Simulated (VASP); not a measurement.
# YN (Fm-3m) in VASP: further runs

YN is run at these levels: PBE; tasks: single point.

Everything below comes from runs of VASP 6.6.1. Logs are shortened: lines on timing, memory, paths and dates and some standing lists are left out, and cuts for length are marked.

## (1) The cell of the first run

It takes space group Fm-3m (No. 225, cubic). Conventional cell: a = 4.877 Å, b = 4.877 Å, c = 4.877 Å, α = 90.00°, β = 90.00°, γ = 90.00°. Y (site symmetry m-3m) has 6 N at 2.44 Å within 3.2 Å. Within 3.2 Å of N (site symmetry m-3m) lie 6 Y at 2.44 Å.

## (2) Single point, PBE

Contents of INCAR:

```
SYSTEM = YN
ALGO     = Normal         ! electronic algorithm
EDIFF    = 1E-6           ! SCF threshold, eV
ENCUT    = 600            ! plane-wave cutoff, eV
GGA      = PE             ! functional
GGA_COMPAT= .False.      
ISIF     = 2              ! what is computed and relaxed
ISMEAR   = 0              ! smearing method
LASPH    = .True.         ! aspherical terms in the spheres
LCHARG   = .True.         ! write CHGCAR
LELF     = .True.         ! ELF
LREAL    = .False.        ! projectors in reciprocal space
LVHAR    = .True.       
LWAVE    = .False.        ! write WAVECAR
NBANDS   = 15             ! bands
NELM     = 120            ! most SCF steps
PREC     = Accurate       ! precision mode
SIGMA    = 0.016          ! smearing width, eV
```

Contents of KPOINTS:

```
k-points
0
Gamma
  9 9 9
  0 0 0
```

Contents of POSCAR:

```
YN
1.0
    0.0000000000      2.4385000000      2.4385000000
    2.4385000000      0.0000000000      2.4385000000
    2.4385000000      2.4385000000      0.0000000000
Y N
1 1
Direct
    0.0000000000      0.0000000000      0.0000000000
    0.5000000000      0.5000000000      0.5000000000
```

Potentials or basis: VASP PAW PBE potentials, release 64 (Y_sv, N).

Run with:

```sh
$ cat potpaw_PBE.64/Y_sv/POTCAR potpaw_PBE.64/N/POTCAR > POTCAR
$ mpirun -np 1 vasp_std > vasp.out
```

OUTCAR:

```text
SYSTEM = YN
   EDIFF = 1E-6
   ENCUT = 600
   GGA = PE
   ISIF = 2
   ISMEAR = 0
   LASPH = .True.
   LREAL = .False.
   NELM = 120
   PREC = Accurate

 ion  position               nearest neighbor table
   1  0.000  0.000  0.000-   2 2.44   2 2.44   2 2.44   2 2.44   2 2.44   2 2.44
   2  0.500  0.500  0.500-   1 2.44   1 2.44   1 2.44   1 2.44   1 2.44   1 2.44

  LATTYP: Found a face centered cubic cell.
 ALAT       =     4.8770000000

  Lattice vectors:

 A1 = (   0.0000000000,   2.4385000000,   2.4385000000)
 A2 = (   2.4385000000,   0.0000000000,   2.4385000000)
 A3 = (   2.4385000000,   2.4385000000,   0.0000000000)

Analysis of symmetry for initial positions (statically):
=====================================================================
 Subroutine PRICEL returns:
 Original cell was already a primitive cell.

 Routine SETGRP: Setting up the symmetry group for a
 face centered cubic supercell.

 Subroutine GETGRP returns: Found 48 space group operations
 (whereof 48 operations were pure point group operations)
 out of a pool of 48 trial point group operations.

The static configuration has the point symmetry O_h .

Analysis of symmetry for dynamics (positions and initial velocities):
=====================================================================
 Subroutine PRICEL returns:
 Original cell was already a primitive cell.

 Routine SETGRP: Setting up the symmetry group for a
 face centered cubic supercell.

 Subroutine GETGRP returns: Found 48 space group operations
 (whereof 48 operations were pure point group operations)
 out of a pool of 48 trial point group operations.

The dynamic configuration has the point symmetry O_h .

 Subroutine INISYM returns: Found 48 space group operations
 (whereof 48 operations are pure point group operations),
 and found     1 'primitive' translations

----------------------------------------------------------------------------------------

                                     Primitive cell

  volume of cell :      29.0000

  direct lattice vectors                    reciprocal lattice vectors
     0.000000000  2.438500000  2.438500000    -0.205044084  0.205044084  0.205044084
     2.438500000  0.000000000  2.438500000     0.205044084 -0.205044084  0.205044084
     2.438500000  2.438500000  0.000000000     0.205044084  0.205044084 -0.205044084

  length of vectors
     3.448559772  3.448559772  3.448559772     0.355146772  0.355146772  0.355146772

  position of ions in fractional coordinates (direct lattice)
     0.000000000  0.000000000  0.000000000
     0.500000000  0.500000000  0.500000000

  ion indices of the primitive-cell ions
   primitive index   ion index
                 1           1
                 2           2

----------------------------------------------------------------------------------------

 KPOINTS: k-points

Automatic generation of k-mesh.
 Grid dimensions read from file:
 generate k-points for:    9    9    9

 Generating k-lattice:

  Cartesian coordinates                     Fractional coordinates (reciprocal lattice)
    -0.022782676  0.022782676  0.022782676     0.111111111  0.000000000  0.000000000
     0.022782676 -0.022782676  0.022782676     0.000000000  0.111111111  0.000000000
     0.022782676  0.022782676 -0.022782676     0.000000000  0.000000000  0.111111111

  Length of vectors
     0.039460752  0.039460752  0.039460752

  Shift w.r.t. Gamma in fractional coordinates (k-lattice)
     0.000000000  0.000000000  0.000000000

 Subroutine IBZKPT returns following result:
 ===========================================

 Found     35 irreducible k-points:

 Following reciprocal coordinates:
            Coordinates               Weight
  0.000000  0.000000  0.000000      1.000000
  0.111111  0.000000  0.000000      8.000000
  0.222222  0.000000  0.000000      8.000000
  0.333333  0.000000  0.000000      8.000000
  0.444444  0.000000  0.000000      8.000000
  0.111111  0.111111  0.000000      6.000000
[... 16 lines left out ...]
 -0.333333  0.333333  0.000000     12.000000
  0.444444  0.444444  0.000000      6.000000
 [... further k-points ...]
   k-points           NKPTS =     35   k-points in BZ     NKDIM =     35   number of bands    NBANDS=     15
   number of dos      NEDOS =    301   number of ions     NIONS =      2
   total plane-waves  NPLWV =  21952
   dimension x,y,z NGX =    28 NGY =   28 NGZ =   28
   dimension x,y,z NGXF=    56 NGYF=   56 NGZF=   56
   ions per type =               1   1
   NGX,Y,Z   is equivalent  to a cutoff of  13.50, 13.50, 13.50 a.u.
   NGXF,Y,Z  is equivalent  to a cutoff of  27.00, 27.00, 27.00 a.u.
 SYSTEM =  YN
   PREC   = accura    normal or accurate (medium, high low for compatibility)
   ISTART =      0    job   : 0-new  1-cont  2-samecut
   ICHARG =      2    charge: 1-file 2-atom 10-const
   ISPIN  =      1    spin polarized calculation?
   LNONCOLLINEAR =      F non collinear calculations
   LSORBIT =      F    spin-orbit coupling
   LASPH  =      T    aspherical Exc in radial PAW
   ENCUT  =  600.0 eV  44.10 Ry    6.64 a.u.   6.89  6.89  6.89*2*pi/ulx,y,z
   NELM   =    120;   NELMIN=  2; NELMDL= -5     # of ELM steps
   EDIFF  = 0.1E-05   stopping-criterion for ELM
   LREAL  =      F    real-space projection
   EDIFFG = 0.1E-04   stopping-criterion for IOM
   NSW    =      0    number of steps for IOM
   IBRION =     -1    ionic relax: 0-MD 1-quasi-New 2-CG
   NFREE  =      0    steps in history (QN), initial steepest desc. (CG)
   ISIF   =      2    stress and relaxation
   ISYM   =      2    0-nonsym 1-usesym 2-fastsym
   POTIM  = 0.5000    time-step for ionic-motion
   TEBEG  =    0.0;   TEEND  =   0.0 temperature during run
   PSTRESS=    0.0 pullay stress
   NELECT =      16.0000    total number of electrons
   NUPDOWN=      -1.0000    fix difference up-down
   EMIN   =  10.00;   EMAX   =-10.00  energy-range for DOS
   EFERMI =   0.00;   METHOD = LEGACY
   ISMEAR =     0;   SIGMA  =   0.02  broadening in eV -4-tet -1-fermi 0-gaus
   EFERMI_NEDOS =   21; number of points for ismear=-14 and -15
   IALGO  =     38    algorithm
   IMIX   =      4    mixing-type and parameters
     AMIX     =   0.40;   BMIX     =  1.00
     AMIX_MAG =   1.60;   BMIX_MAG =  1.00
  volume/ion in A,a.u.               =      14.50        97.85
  Fermi-wavevector in a.u.,A,eV,Ry     =   1.342710  2.537353 24.529520  1.802869
  Thomas-Fermi vector in A             =   2.470842
   LORBIT       =      0    0 simple, 1 ext, 2 COOP (PROOUT), +10 PAW based schemes
   GGA     = PE    functional components
   LHFCALC =     F    Hartree Fock is set to
   AEXX    =    0.0000 exact exchange contribution
   IVDW    =     0    specifies the selected vdW correction
   LEPSILON=     F    determine dielectric tensor
   LRPA    =     F    only Hartree local field effects (RPA)
 non-spin polarized calculation
 Gauss-broadening in eV      SIGMA  =   0.02
  energy-cutoff  :      600.00
  volume of cell :       29.00
 maximum number of plane-waves:       981
   NGX = 13   NGY = 13   NGZ = 13

 number of electron      16.0000002 magnetization

 Free energy of the ion-electron system (eV)
  ---------------------------------------------------
  ext. energy  EPLUGINS =         0.00000000
  ---------------------------------------------------
  free energy    TOTEN  =       -18.22537160 eV

  energy without entropy =      -18.22537160  energy(sigma->0) =      -18.22537160

 E-fermi :   4.3201     XC(G=0): -11.2819

 val. band max:        4.1987593884   @ k =   0.0000   0.0000   0.0000
 cond. band min:       4.4338238014   @ k =   0.4444   0.4444   0.0000
 fundamental gap:      0.2350644130
 Fermi energy:         4.3201269449

 k-point     1 :       0.0000    0.0000    0.0000
  band No.  band energies     occupation
      1     -36.6028      2.00000
      2     -16.2397      2.00000
      3     -16.2397      2.00000
      4     -16.2397      2.00000
      5      -8.7350      2.00000
      6       4.1988      2.00000
      7       4.1988      2.00000
      8       4.1988      2.00000
      9       7.3496      0.00000
     10       7.3496      0.00000
     11       7.3496      0.00000
     12       8.4186      0.00000
     13       9.3469      0.00000
     14       9.3469      0.00000
     15      15.0554      0.00000

 k-point     2 :       0.1111    0.0000    0.0000
  band No.  band energies     occupation
      1     -36.5885      2.00000
      2     -16.3952      2.00000
      3     -16.2499      2.00000
      4     -16.2499      2.00000
      5      -8.5175      2.00000
      6       3.4497      2.00000
      7       3.7864      2.00000
      8       3.7864      2.00000
      9       7.4420      0.00000
     10       7.6519      0.00000
     11       7.6519      0.00000
     12       9.1166      0.00000
     13       9.9676      0.00000
     14       9.9676      0.00000
     15      15.8516      0.00000

 k-point     3 :       0.2222    0.0000    0.0000
  band No.  band energies     occupation
      1     -36.5522      2.00000
      2     -16.7599      2.00000
      3     -16.2754      2.00000
      4     -16.2754      2.00000
      5      -7.9838      2.00000
      6       2.0889      2.00000
      7       3.0052      2.00000
      8       3.0052      2.00000
      9       7.7435      0.00000
     10       8.4439      0.00000
     11       8.4439      0.00000
     12      10.4884      0.00000
     13      11.3929      0.00000
     14      11.3929      0.00000
     15      17.6035      0.00000

 k-point     4 :       0.3333    0.0000    0.0000
  band No.  band energies     occupation
      1     -36.5105      2.00000
      2     -17.1352      2.00000
      3     -16.3040      2.00000
      4     -16.3040      2.00000
      5      -7.3878      2.00000
      6       0.8901      2.00000
      7       2.3411      2.00000
      8       2.3411      2.00000
      9       8.4861      0.00000
     10       9.5322      0.00000
     11       9.5322      0.00000
     12      11.4786      0.00000
     13      12.9914      0.00000
     14      12.9914      0.00000
     15      18.2149      0.00000
[... 307 lines left out ...]
 k-point    22 :      -0.4444    0.3333    0.0000
  band No.  band energies     occupation
      1     -36.4459      2.00000
      2     -17.0328      2.00000
      3     -16.7517      2.00000
      4     -16.4947      2.00000
      5      -7.8659      2.00000
      6       2.0854      2.00000
      7       2.5925      2.00000
      8       3.0027      2.00000
      9       6.3440      0.00000
     10      10.7306      0.00000
     11      11.4561      0.00000
     12      12.0898      0.00000
     13      12.5732      0.00000
     14      15.5905      0.00000
     15      16.2775      0.00000

 k-point    23 :      -0.3333    0.3333    0.0000
  band No.  band energies     occupation
      1     -36.4497      2.00000
      2     -16.9900      2.00000
      3     -16.8600      2.00000
      4     -16.4318      2.00000
      5      -7.5949      2.00000
      6       1.4273      2.00000
      7       2.5025      2.00000
      8       2.5995      2.00000
      9       7.8209      0.00000
     10       9.8193      0.00000
     11      10.7073      0.00000
     12      11.8349      0.00000
     13      13.8133      0.00000
     14      16.4521      0.00000
     15      17.3095      0.00000

 k-point    24 :       0.4444    0.4444    0.0000
  band No.  band energies     occupation
      1     -36.4454      2.00000
      2     -17.0917      2.00000
      3     -16.5629      2.00000
      4     -16.5629      2.00000
      5      -8.2571      2.00000
      6       2.5521      2.00000
      7       3.7980      2.00000
      8       3.7980      2.00000
      9       4.4338      0.00000
     10      11.0272      0.00000
     11      11.3807      0.00000
     12      12.0816      0.00000
     13      12.0816      0.00000
     14      14.4746      0.00000
     15      16.1231      0.00000

 [... further k-points ...]
[... 5 lines left out ...]
  --------------------------------------------------------------------------------------
  -------------------------------------------------------------------------------------
  Total        0.4895025      0.4895025      0.4895025     -0.0000000      0.0000000      0.0000000
  in kB       27.0437673     27.0437673     27.0437673     -0.0000000      0.0000000      0.0000000
  external PRESSURE =      27.0437673 kB  Pullay stress =       0.0000000 kB

 VOLUME and BASIS-vectors are now :
 -----------------------------------------------------------------------------
  energy-cutoff  :      600.00
  volume of cell :       29.00
      direct lattice vectors                 reciprocal lattice vectors
     0.000000000  2.438500000  2.438500000    -0.205044084  0.205044084  0.205044084
     2.438500000  0.000000000  2.438500000     0.205044084 -0.205044084  0.205044084
     2.438500000  2.438500000  0.000000000     0.205044084  0.205044084 -0.205044084

 POSITION                                       TOTAL-FORCE (eV/Angst)
 -----------------------------------------------------------------------------------
      0.00000      0.00000      0.00000        -0.000000      0.000000     -0.000000
      2.43850      2.43850      2.43850         0.000000     -0.000000      0.000000
 -----------------------------------------------------------------------------------
    total drift:                                0.000000      0.000000      0.000000

  FREE ENERGIE OF THE ION-ELECTRON SYSTEM (eV)
  ---------------------------------------------------
  free  energy   TOTEN  =       -18.2253715982 eV

  energy  without entropy=      -18.2253715982  energy(sigma->0) =      -18.22537160
```

Wall time 12 s (1 thread of Intel Xeon 6975P-C (Granite Rapids), shared host); peak memory 0.18 GiB.

Results:

| Property | Result |
| --- | --- |
| Free energy | -18.2254 eV |
| Pressure | 2.7 GPa |
| Band gap on the k mesh | 0.23 eV, indirect (least direct gap 0.64 eV) |

A k mesh can miss the band edges.

## (3) Single point, PBE

Contents of INCAR:

```
ALGO = Normal ; EDIFF = 1E-6
ENCUT = 600 ; GGA = PE
GGA_COMPAT = False ; ISIF = 2
ISMEAR = 0 ; LASPH = True
LCHARG = False ; LREAL = False
LWAVE = False ; NBANDS = 15
NELM = 120 ; PREC = Accurate
SIGMA = 0.017
```

Contents of KPOINTS:

```
k-points
0
Gamma
  9 9 9
```

POSCAR is that of step 2.

Potentials or basis: VASP PAW PBE potentials, release 64 (Y_sv, N).

Run with:

```sh
$ cat potpaw_PBE.64/Y_sv/POTCAR potpaw_PBE.64/N/POTCAR > POTCAR
$ mpirun -np 1 vasp_std > vasp.out
```

Wall time 12 s (1 thread of Intel Xeon 6975P-C (Granite Rapids), shared host); peak memory 0.18 GiB.

Results (log left out):

- Free energy: -18.2254 eV
- Pressure: 2.7 GPa
- Band gap on the k mesh: 0.23 eV, indirect (least direct gap 0.64 eV)

Levels at points of the mesh, in eV from the valence-band top:
| k point | band 4 | band 5 | band 6 | band 7 | band 8 | band 9 | band 10 | band 11 | band 12 | band 13 |
| --- | --- | --- | --- | --- | --- | --- | --- | --- | --- | --- |
| (0.00, 0.00, 0.00) | -20.44 | -12.93 | 0.00 | 0.00 | 0.00 | 3.15 | 3.15 | 3.15 | 4.22 | 5.15 |
